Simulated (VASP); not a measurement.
Set up this calculation in VASP 6.6.1, as the native input.

- Task: single point
- Functional: PBE
- Potentials or basis: VASP PAW PBE potentials, release 64 (Mg, Se)
- Cutoff: 600 eV
- k mesh: 8 × 8 × 8
- Occupations: fermi-dirac, width 0.02 eV
- Spin: no spin polarisation
- Dipole correction: no
- Further INCAR settings: ALGO = Normal; EDIFF = 1e-06; NBANDS = 11

The structure of MgSe lies in POSCAR:

```
MgSe
1.0
    0.0000000000      2.7362756103      2.8936114579
    2.7362756103      0.0000000000      2.8936114579
    2.7362756103      2.7362756103      0.0000000000
Mg Se
1 1
Direct
    0.0000000000      0.0000000000      0.0000000000
    0.5000000000      0.5000000000      0.5000000000
```

This cell differs from its parent crystal: uniaxial z strain +5.8%.

These files were run (other wordings do the same):

INCAR

```
PREC = Accurate ; ENCUT = 600
EDIFF = 1E-6 ; ISMEAR = -1
SIGMA = 0.02 ; LREAL = F
LASPH = T ; NELM = 120
ALGO = Normal ; ISIF = 2
LWAVE = F ; LCHARG = T
GGA = PE ; LELF = T
LVHAR = T ; NBANDS = 11
GGA_COMPAT = F
```

KPOINTS

```
Automatic mesh
0
Gamma
  8 8 8
```

Potentials or basis: VASP PAW PBE potentials, release 64 (Mg, Se).

Launch:

```sh
$ cat potpaw_PBE.64/Mg/POTCAR potpaw_PBE.64/Se/POTCAR > POTCAR
$ mpirun -np 1 vasp_std > vasp.out
```

It gave:

```yaml
Pressure: -1.8 GPa
Band_gap_on_the_k_mesh: 1.48 eV (least direct gap 2.02 eV)
```

Caveat: the cell differs from its parent crystal (uniaxial z strain +5.8%).

It took 38 s on 1 thread of Intel Xeon 8259CL (shared host), peak memory 0.2 GiB.
